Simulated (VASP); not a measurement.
Here is a VASP 6.6.1 calculation.

File INCAR:

```
PREC = Accurate
ENCUT = 500
EDIFF = 1E-6
ISMEAR = 0
SIGMA = 0.02
LREAL = False
LASPH = True
NELM = 120
ALGO = Normal
ISIF = 2
LWAVE = False
LCHARG = True
LELF = True
LVHAR = True
NBANDS = 19
GGA_COMPAT = False
```

Contents of KPOINTS:

```
regular mesh
0
Gamma
  14 14 7
```

POSCAR

```
Zn
1.0
    2.6430284590      0.0000000000      0.0000000000
   -1.3215142295      2.2889299586      0.0000000000
    0.0000000000      0.0000000000      4.9158349541
Zn
2
Direct
    0.3333333333      0.6666666667      0.2500000000
    0.6666666667      0.3333333333      0.7500000000
```

Potentials or basis: VASP PAW LDA potentials, release 64 (Zn).

The run is started by

```bash
$ cat potpaw_LDA.64/Zn/POTCAR > POTCAR
$ mpirun -np 1 vasp_std > vasp.out
```

Question: Estimate the pressure.

Answer: -7.1 GPa.

Question: Predict the band gap on the k mesh.

Answer: Zero (bands 12 and 13 overlap by 4.52 eV).

Stress tensor (GPa, compression positive):
```
-6.78  0.00  0.00
 0.00 -6.78  0.00
 0.00  0.00 -7.69
```

Caveat: the cell stands under tension.

The LDA single point behind this (2 atoms in its input) took 44 s of wall time on one MPI rank of Intel Xeon 8481C. The host was shared, so the time is rough.
